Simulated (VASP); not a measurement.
# CoO (Fm-3m) in VASP: single point with PBEsol

Aim: the single point of CoO with PBEsol.

All numbers are computed with VASP 6.6.1; they aren't measurements. Logs are shortened: lines on timing, memory, paths and dates and some standing lists are left out, and cuts for length are marked.

## (1) The cell of the first run

It takes space group Fm-3m (No. 225, cubic). Conventional cell: a = 4.167 Å, b = 4.167 Å, c = 4.167 Å, α = 90.00°, β = 90.00°, γ = 90.00°. Within 2.8 Å of Co (site symmetry m-3m) lie 6 O at 2.08 Å. O (site symmetry m-3m) has 6 Co at 2.08 Å within 2.8 Å.

## (2) Single point, PBEsol, collinear spin, ferromagnetic start

The input, INCAR:

```
PREC     = Accurate       # precision mode
ENCUT    = 520            # plane-wave cutoff, eV
EDIFF    = 1E-6           # SCF threshold, eV
ISMEAR   = 0              # smearing method
SIGMA    = 0.15           # smearing width, eV
LREAL    = F              # projectors in reciprocal space
LASPH    = T              # aspherical terms in the spheres
NELM     = 150            # most SCF steps
ALGO     = Fast           # electronic algorithm
ISIF     = 2              # what is computed and relaxed
LWAVE    = F              # write WAVECAR
LCHARG   = F              # write CHGCAR
ISPIN    = 2              # spin polarisation
MAGMOM   = 2.57 2.57 0.32 0.32 # initial moments
LORBIT   = 11             # projections on sites
LMAXMIX  = 4              # l up to which the mixer works
GGA      = PS             # functional
NBANDS   = 27             # bands
KPAR     = 4
```

The input, KPOINTS:

```
regular mesh
0
Gamma
  20 20 14
```

The input, POSCAR:

```
CoO
1.0
    0.0000000000     -2.0834561500     -2.0834561500
    0.0000000000      2.0834561500     -2.0834561500
    4.1669122999      0.0000000000      0.0000000000
Co O
2 2
Direct
    0.5000000000      0.5000000000      0.5000000000
    0.0000000000      0.0000000000      0.0000000000
    0.5000000000      0.5000000000      0.0000000000
    1.0000000000      0.0000000000      0.5000000000
```

Potentials or basis: VASP PAW PBE potentials, release 64 (Co, O).

Command:

```bash
> cat potpaw_PBE.64/Co/POTCAR potpaw_PBE.64/O/POTCAR > POTCAR
> mpirun -np 4 vasp_std > vasp.out
```

OUTCAR:

```text
PREC = Accurate
   ENCUT = 520
   EDIFF = 1E-6
   ISMEAR = 0
   LREAL = F
   LASPH = T
   NELM = 150
   ISIF = 2
   ISPIN = 2
   LORBIT = 11
   GGA = PS

 ion  position               nearest neighbor table
   1  0.500  0.500  0.500-   3 2.08   3 2.08   4 2.08   4 2.08   4 2.08   4 2.08   2 2.95   2 2.95
                             2 2.95   2 2.95   2 2.95   2 2.95   2 2.95   2 2.95
   2  0.000  0.000  0.000-   4 2.08   4 2.08   3 2.08   3 2.08   3 2.08   3 2.08   1 2.95   1 2.95
                             1 2.95   1 2.95   1 2.95   1 2.95   1 2.95   1 2.95
   3  0.500  0.500  0.000-   1 2.08   1 2.08   2 2.08   2 2.08   2 2.08   2 2.08
   4  0.000  0.000  0.500-   2 2.08   2 2.08   1 2.08   1 2.08   1 2.08   1 2.08

  LATTYP: Found a simple tetragonal cell.
 ALAT       =     2.9464519439
 C/A-ratio  =     1.4142135623

  Lattice vectors:

 A1 = (   0.0000000000,  -2.0834561500,  -2.0834561500)
 A2 = (   0.0000000000,   2.0834561500,  -2.0834561500)
 A3 = (   4.1669122999,   0.0000000000,   0.0000000000)

Analysis of symmetry for initial positions (statically):
=====================================================================
 Subroutine PRICEL returns following result:

  LATTYP: Found a face centered cubic cell.
 ALAT       =     4.1669122999

  Lattice vectors:

 A1 = (  -2.0834561499,   0.0000000000,   2.0834561500)
 A2 = (  -2.0834561499,  -2.0834561500,   0.0000000000)
 A3 = (   0.0000000000,  -2.0834561500,   2.0834561500)

   2 primitive cells build up your supercell.

 Routine SETGRP: Setting up the symmetry group for a
 simple tetragonal supercell.

 Subroutine GETGRP returns: Found 16 space group operations
 (whereof 16 operations were pure point group operations)
 out of a pool of 16 trial point group operations.

The static configuration has the point symmetry D_4h.

Analysis of symmetry for dynamics (positions and initial velocities):
=====================================================================
 Subroutine PRICEL returns following result:

  LATTYP: Found a face centered cubic cell.
 ALAT       =     4.1669122999

  Lattice vectors:

 A1 = (  -2.0834561499,   0.0000000000,   2.0834561500)
 A2 = (  -2.0834561499,  -2.0834561500,   0.0000000000)
 A3 = (   0.0000000000,  -2.0834561500,   2.0834561500)

   2 primitive cells build up your supercell.

 Routine SETGRP: Setting up the symmetry group for a
 simple tetragonal supercell.

 Subroutine GETGRP returns: Found 16 space group operations
 (whereof 16 operations were pure point group operations)
 out of a pool of 16 trial point group operations.

The dynamic configuration has the point symmetry D_4h.

Analysis of structural, dynamic, and magnetic symmetry:
=====================================================================
 Subroutine PRICEL returns following result:

  LATTYP: Found a face centered cubic cell.
 ALAT       =     4.1669122999

  Lattice vectors:

 A1 = (  -2.0834561499,   0.0000000000,   2.0834561500)
 A2 = (  -2.0834561499,  -2.0834561500,   0.0000000000)
 A3 = (   0.0000000000,  -2.0834561500,   2.0834561500)

   2 primitive cells build up your supercell.

 Routine SETGRP: Setting up the symmetry group for a
 simple tetragonal supercell.

 Subroutine GETGRP returns: Found 16 space group operations
 (whereof 16 operations were pure point group operations)
 out of a pool of 16 trial point group operations.

The overall configuration has the point symmetry D_4h.

 Subroutine INISYM returns: Found 16 space group operations
 (whereof 16 operations are pure point group operations),
 and found     2 'primitive' translations

----------------------------------------------------------------------------------------

                                     Primitive cell

  volume of cell :      18.0877

  direct lattice vectors                    reciprocal lattice vectors
    -2.083456150  0.000000000  2.083456150    -0.239985852  0.239985852  0.239985852
    -2.083456150 -2.083456150  0.000000000    -0.239985852 -0.239985852 -0.239985852
     0.000000000 -2.083456150  2.083456150     0.239985852 -0.239985852  0.239985852

  length of vectors
     2.946451944  2.946451944  2.946451944     0.415667689  0.415667689  0.415667689

  position of ions in fractional coordinates (direct lattice)
     0.000000000  1.000000000  0.000000000
     0.500000000  0.500000000  0.500000000

  ion indices of the primitive-cell ions
   primitive index   ion index
                 1           1
                 2           3

----------------------------------------------------------------------------------------

 KPOINTS: regular mesh

Automatic generation of k-mesh.
 Grid dimensions read from file:
 generate k-points for:   20   20   14

 Generating k-lattice:

  Cartesian coordinates                     Fractional coordinates (reciprocal lattice)
     0.000000000 -0.011999293 -0.011999293     0.050000000  0.000000000  0.000000000
     0.000000000  0.011999293 -0.011999293     0.000000000  0.050000000  0.000000000
     0.017141847  0.000000000  0.000000000     0.000000000  0.000000000  0.071428571

  Length of vectors
     0.016969562  0.016969562  0.017141847

  Shift w.r.t. Gamma in fractional coordinates (k-lattice)
     0.000000000  0.000000000  0.000000000

 Subroutine IBZKPT returns following result:
 ===========================================

 Found    528 irreducible k-points:

 Following reciprocal coordinates:
            Coordinates               Weight
  0.000000  0.000000  0.000000      1.000000
  0.050000  0.000000  0.000000      4.000000
  0.100000  0.000000  0.000000      4.000000
  0.150000  0.000000  0.000000      4.000000
  0.200000  0.000000  0.000000      4.000000
  0.250000  0.000000  0.000000      4.000000
[... 16 lines left out ...]
  0.150000  0.100000  0.000000      8.000000
  0.200000  0.100000  0.000000      8.000000
 [... further k-points ...]
   k-points           NKPTS =    528   k-points in BZ     NKDIM =    528   number of bands    NBANDS=     27
   number of dos      NEDOS =    301   number of ions     NIONS =      4
   total plane-waves  NPLWV =  18432
   dimension x,y,z NGX =    24 NGY =   24 NGZ =   32
   dimension x,y,z NGXF=    48 NGYF=   48 NGZF=   64
   ions per type =               2   2
   NGX,Y,Z   is equivalent  to a cutoff of  13.54, 13.54, 12.77 a.u.
   NGXF,Y,Z  is equivalent  to a cutoff of  27.08, 27.08, 25.53 a.u.
 SYSTEM =  unknown system
   PREC   = accura    normal or accurate (medium, high low for compatibility)
   ISTART =      0    job   : 0-new  1-cont  2-samecut
   ICHARG =      2    charge: 1-file 2-atom 10-const
   ISPIN  =      2    spin polarized calculation?
   LNONCOLLINEAR =      F non collinear calculations
   LSORBIT =      F    spin-orbit coupling
   LASPH  =      T    aspherical Exc in radial PAW
   ENCUT  =  520.0 eV  38.22 Ry    6.18 a.u.   5.48  5.48  7.75*2*pi/ulx,y,z
   NELM   =    150;   NELMIN=  2; NELMDL= -5     # of ELM steps
   EDIFF  = 0.1E-05   stopping-criterion for ELM
   LREAL  =      F    real-space projection
   EDIFFG = 0.1E-04   stopping-criterion for IOM
   NSW    =      0    number of steps for IOM
   IBRION =     -1    ionic relax: 0-MD 1-quasi-New 2-CG
   NFREE  =      0    steps in history (QN), initial steepest desc. (CG)
   ISIF   =      2    stress and relaxation
   ISYM   =      2    0-nonsym 1-usesym 2-fastsym
   POTIM  = 0.5000    time-step for ionic-motion
   TEBEG  =    0.0;   TEEND  =   0.0 temperature during run
   PSTRESS=    0.0 pullay stress
   NELECT =      30.0000    total number of electrons
   NUPDOWN=      -1.0000    fix difference up-down
   EMIN   =  10.00;   EMAX   =-10.00  energy-range for DOS
   EFERMI =   0.00;   METHOD = LEGACY
   ISMEAR =     0;   SIGMA  =   0.15  broadening in eV -4-tet -1-fermi 0-gaus
   EFERMI_NEDOS =   21; number of points for ismear=-14 and -15
   IALGO  =     68    algorithm
   IMIX   =      4    mixing-type and parameters
     AMIX     =   0.40;   BMIX     =  1.00
     AMIX_MAG =   1.60;   BMIX_MAG =  1.00
  volume/ion in A,a.u.               =       9.04        61.03
  Fermi-wavevector in a.u.,A,eV,Ry     =   1.538075  2.906541 32.186965  2.365675
  Thomas-Fermi vector in A             =   2.644495
   LORBIT       =     11    0 simple, 1 ext, 2 COOP (PROOUT), +10 PAW based schemes
   GGA     = PS    functional components
   LHFCALC =     F    Hartree Fock is set to
   AEXX    =    0.0000 exact exchange contribution
   IVDW    =     0    specifies the selected vdW correction
   LEPSILON=     F    determine dielectric tensor
   LRPA    =     F    only Hartree local field effects (RPA)
 spin polarized calculation
 RMM-DIIS sequential band-by-band and
 Gauss-broadening in eV      SIGMA  =   0.15
  energy-cutoff  :      520.00
  volume of cell :       36.18
 maximum number of plane-waves:      1003
 NGX is ok and might be reduce to    24

 number of electron      30.0000005 magnetization       5.3758318

 Free energy of the ion-electron system (eV)
  ---------------------------------------------------
  ext. energy  EPLUGINS =         0.00000000
  ---------------------------------------------------
  free energy    TOTEN  =       -28.02369356 eV

  energy without entropy =      -27.92948201  energy(sigma->0) =      -27.97658778

 E-fermi :   8.7827     XC(G=0): -13.0469

 val. band max:        8.7823956487   @ k =   0.4000   0.3500   0.2143
 cond. band min:       8.7830399275   @ k =   0.2000   0.1000   0.2857
 fundamental gap:      0.0006442789
 Fermi energy:         8.7826522162

 spin component 1

 k-point     1 :       0.0000    0.0000    0.0000
  band No.  band energies     occupation
      1     -12.0940      1.00000
      2     -10.6619      1.00000
      3       1.2778      1.00000
      4       3.9372      1.00000
      5       3.9372      1.00000
      6       4.6300      1.00000
[... 19 lines left out ...]
     26      27.2419      0.00000
     27      27.2423      0.00000
[... 661 lines left out ...]
 k-point    24 :       0.2000    0.1000    0.0000
  band No.  band energies     occupation
      1     -11.7273      1.00000
      2     -10.5719      1.00000
      3       1.5535      1.00000
      4       2.3197      1.00000
      5       2.7194      1.00000
      6       2.8934      1.00000
[... 19 lines left out ...]
     26      26.2633      0.00000
     27      26.3385      0.00000

 [... further k-points ...]

 spin component 2

 k-point     1 :       0.0000    0.0000    0.0000
  band No.  band energies     occupation
      1     -11.6389      1.00000
      2     -10.1321      1.00000
      3       1.6723      1.00000
      4       4.4222      1.00000
      5       4.4222      1.00000
      6       5.7617      1.00000
[... 19 lines left out ...]
     26      27.7790      0.00000
     27      27.7791      0.00000
[... 661 lines left out ...]
 k-point    24 :       0.2000    0.1000    0.0000
  band No.  band energies     occupation
      1     -11.2639      1.00000
      2     -10.0474      1.00000
      3       2.0024      1.00000
      4       2.9678      1.00000
      5       3.6036      1.00000
      6       3.7356      1.00000
[... 19 lines left out ...]
     26      26.7932      0.00000
     27      27.0607      0.00000

 [... further k-points ...]

------------------------ aborting loop because EDIFF is reached ----------------------------------------

  FORCE on cell =-STRESS in cart. coord.  units (eV):
  Direction    XX          YY          ZZ          XY          YZ          ZX
  --------------------------------------------------------------------------------------
  -------------------------------------------------------------------------------------
  Total       -0.1864255     -0.1856685     -0.1856685      0.0000000      0.0000000      0.0000000
  in kB       -8.2566320     -8.2231021     -8.2231021      0.0000000      0.0000000      0.0000000
  external PRESSURE =      -8.2342788 kB  Pullay stress =       0.0000000 kB

 VOLUME and BASIS-vectors are now :
 -----------------------------------------------------------------------------
  energy-cutoff  :      520.00
  volume of cell :       36.18
      direct lattice vectors                 reciprocal lattice vectors
     0.000000000 -2.083456150 -2.083456150     0.000000000 -0.239985852 -0.239985852
     0.000000000  2.083456150 -2.083456150     0.000000000  0.239985852 -0.239985852
     4.166912300  0.000000000  0.000000000     0.239985852  0.000000000  0.000000000

 POSITION                                       TOTAL-FORCE (eV/Angst)
 -----------------------------------------------------------------------------------
      2.08346      0.00000     -2.08346        -0.000000      0.000000      0.000000
      0.00000      0.00000      0.00000        -0.000000     -0.000000     -0.000000
      0.00000      0.00000     -2.08346         0.000000     -0.000000      0.000000
      2.08346      0.00000      0.00000        -0.000000     -0.000000      0.000000
 -----------------------------------------------------------------------------------
    total drift:                               -0.000000     -0.000000      0.000000

  FREE ENERGIE OF THE ION-ELECTRON SYSTEM (eV)
  ---------------------------------------------------
  free  energy   TOTEN  =       -28.0236935610 eV

  energy  without entropy=      -27.9294820055  energy(sigma->0) =      -27.97658778

 total charge

# of ion       s       p       d       tot
------------------------------------------
    1        0.315   0.406   7.212   7.933
    2        0.315   0.406   7.212   7.933
    3        1.552   3.424   0.000   4.976
    4        1.552   3.424   0.000   4.976
--------------------------------------------------
tot          3.735   7.660  14.424  25.819

 magnetization (x)

# of ion       s       p       d       tot
------------------------------------------
    1        0.021   0.019   2.344   2.384
    2        0.021   0.019   2.344   2.384
    3        0.031   0.229   0.000   0.259
    4        0.031   0.229   0.000   0.259
--------------------------------------------------
tot          0.102   0.496   4.688   5.286
```

It took 6.4 min on 4 MPI ranks of Oxide Virtual Turin-like, shared host; peak memory 0.71 GiB.

Results:

```
Free energy                                           : -28.0237 eV
Pressure                                              : -0.8 GPa
Net moment                                            : 5.38 μB per cell
Site moments                                          : Co +2.38; O +0.26 μB
Valence electrons inside the program's atomic spheres : Co 7.93; O 4.98
```

Caveat: the PAW data sets were made with another functional, which shifts forces and pressure a little; semilocal functionals often make such compounds metallic where correlation or magnetic order opens a gap, which also shifts bond lengths. With open d or f shells a metallic result of PBEsol can be an artefact of self-interaction; +U or a hybrid may open a gap.
